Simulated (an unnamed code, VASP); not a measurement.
**One calculation of GaAs, two programs**

File POSCAR:

```
GaAs
1.0
    0.0000000000      2.8871950815      2.7866693110
    2.8871950815      0.0000000000      2.7866693110
    2.8871950815      2.8871950815      0.0000000000
Ga As
1 1
Direct
    0.0000000000      0.0000000000      0.0000000000
    0.2500000000      0.2500000000      0.2500000000
```

Contents of INCAR.step1:

```
SYSTEM = GaAs
  PREC = Accurate
  ENCUT = 520
  EDIFF = 1E-5
  ISMEAR = 0
  SIGMA = 0.01
  LREAL = .False.
  LASPH = .True.
  NELM = 60
  ALGO = Normal
  ISIF = 2
  LWAVE = .True.
  NBANDS = 16
  GGA = PE
  KPAR = 4
```

The input INCAR.step2:

```
SYSTEM = GaAs
  PREC = Accurate
  ENCUT = 520
  EDIFF = 1E-6
  ISMEAR = 0
  SIGMA = 0.01
  LREAL = .False.
  LASPH = .True.
  NELM = 60
  ALGO = Normal
  ISIF = 2
  LWAVE = .False.
  LCHARG = .True.
  GGA = PE
  LHFCALC = .True.
  HFSCREEN = 0.2079
  PRECFOCK = Normal
  LVHAR = .True.
  NBANDS = 16
  ISTART = 1
  KPAR = 4
```

Contents of KPOINTS:

```
regular mesh
0
Gamma
  6 6 6
  0 0 0
```

Input for the unnamed code:

```yaml
crystal:
  lattice:
    - [0.0, 2.8871950815, 2.786669311]
    - [2.8871950815, 0.0, 2.786669311]
    - [2.8871950815, 2.8871950815, 0.0]
  atoms:
    - { symbol: Ga, position: [0.0, 0.0, 0.0] }
    - { symbol: As, position: [0.25, 0.25, 0.25] }
kpoints:
  mp_grid: { grid: [6, 6, 6] }
  band_path:
    path:
      - [0.0, 0.0, 0.0]
      - [-0.5, -0.5, 0.0]
      - [-0.375, -0.375, 0.25]
      - [-0.375, 0.0, 0.375]
      - [0.0, 0.0, 0.5]
      - [-0.5, -0.25, 0.25]
    npoints: 1
hamiltonian:
  xc: hse06
scf:
  occupations: { method: fixed }
  n_extra_bands: 4
output:
  forces: true
  stress: true
  eigenvalues: true
```

Change from the starting cell: epitaxial_xy strain +1.9%.

Alike in both runs: task single point; functional HSE06; k mesh 6 × 6 × 6; no spin polarisation.

|  | VASP | unnamed code |
| --- | --- | --- |
| version | VASP 6.6.1 | unnamed code |
| potentials or method | VASP PAW PBE potentials, release 64 (Ga_d, As) | plane waves, PAW |
| plane-wave cutoff (eV) | 520 | 420 |
| occupations | gaussian, width 0.01 eV | fixed |
| valence electrons in the cell | 18 | 28 |

|  | VASP | unnamed code | unnamed code less VASP |
| --- | --- | --- | --- |
| gap on the k mesh at the Fermi level (eV) | 1.04 | 1.04 | +0.005 |
| pressure (GPa) | -1.0 | -0.9 | +0.12 |
| traceless stress, the component that is largest in VASP (GPa) | 1.51 | 1.50 | -0.007 |

VASP's potentials hold 18 valence electrons a cell and the unnamed code's 28, so a difference there can come from the potentials and not from the codes. The unnamed code's warnings: stress exchange threshold loose, stress scf threshold loose.

Cost of the runs:

|  | unnamed code | VASP |
| --- | --- | --- |
| wall time | 44 s | not given |
| run on | 4 threads | 4 cores (one MPI rank each) |
| processor | AMD EPYC 7B13 (Zen 3) | virtual AMD Turin |
| launch command | `dft run input.yaml --threads 4 --pin off --max-ram 5529MiB --backend cpu --events-out ev --progress --plain --runs-dir out` | `mpirun -np 4 vasp_std > vasp.out` |

Each run was timed once on a shared host, so it is rough. A time includes anything else that the run computed. The unnamed code was a development build. These times show the scale of the cost.
